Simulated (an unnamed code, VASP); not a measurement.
VN2: VASP beside the unnamed code

```xyz
6
Lattice="-2.1275 2.1275 2.4633 2.1275 -2.1275 2.4633 2.1275 2.1275 -2.4633" Properties=species:S:1:pos:R:3 pbc="T T T"
V    -0.0253    0.0297    1.2051
V    -0.0253    0.0297    3.6683
N     2.5881    0.5156   -0.0265
N     1.6162    0.5156    2.4368
N    -0.5112    1.6712    2.4368
N     0.4606    1.6712   -0.0265
```

Alike in both runs: functional PBEsol; k mesh 6 × 6 × 6; occupations gaussian, width 0.1 eV; no spin polarisation.

The unnamed code relaxed the structure, and its values are those at the end. VASP's run is a single point on that final structure, the one shown.

|  | VASP | unnamed code |
| --- | --- | --- |
| version | VASP 6.6.1 | unnamed code |
| potentials or method | VASP PAW PBE potentials, release 64 (V_sv, N), cutoff 520 eV | scalar-relativistic, plane waves, PAW |
| valence electrons in the cell | 46 | 46 |

|  | VASP | unnamed code | unnamed code less VASP |
| --- | --- | --- | --- |
| gap on the k mesh at the Fermi level (eV) | none | none | - |
| pressure (GPa) | 0.8 | 0.0 | -0.77 |
| rms of the force components (eV/Å) | 0.041 | 0.000 | -0.0406 |

VASP's potentials were made for PBE, not for PBEsol. A gap of «none» marks a metal or a gap that the smearing closes.

Run times:

- unnamed code: 5.9 min of wall time on 1 thread of an Intel Xeon at 2.5 GHz (Skylake/Cascade Lake), started by `dft run input.yaml --threads 1 --pin off --max-ram 2560MiB --backend cpu --events-out ev --progress --plain --runs-dir out`.

Each time is that of a single run on a host shared with other jobs, which can slow it. The unnamed code's time covers its whole relaxation, of 10 steps. The unnamed code was a development build. These times show the scale of the cost.
